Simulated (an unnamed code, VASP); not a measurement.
Two plane-wave programs on BaO

```
Ba O
1.0
     0.00000    2.79966    2.79966
     2.79966    0.00000    2.79966
     2.79966    2.79966    0.00000
Ba O
1 1
Direct
  0.00000 0.00000 0.00000
  0.50000 0.50000 0.50000
```

Change from the starting cell: hydrostatic strain +1.0%.

Alike in both runs: task single point; functional r2SCAN; k mesh 8 × 8 × 8; non-collinear spin, spin-orbit coupling.

|  | VASP | unnamed code |
| --- | --- | --- |
| version | VASP 6.6.1 | unnamed code |
| potentials or method | VASP PAW PBE potentials, release 64 (Ba_sv, O) | plane waves, PAW |
| plane-wave cutoff (eV) | 660 | 500 |
| occupations | gaussian, width 0.01 eV | fixed |
| valence electrons in the cell | 16 | 16 |

|  | VASP | unnamed code | unnamed code less VASP |
| --- | --- | --- | --- |
| pressure (GPa) | -0.7 | -2.1 | -1.39 |

VASP's potentials were made for PBE, not for r2SCAN.

Run times:

- unnamed code: 9.8 s of wall time on 1 NVIDIA H100 GPU, with 2 threads of an AMD EPYC 7R13 (Zen 3).

Each run was timed once on a shared host, so it is rough. A time includes anything else that the run computed. The unnamed code was a development build. These times show the scale of the cost.
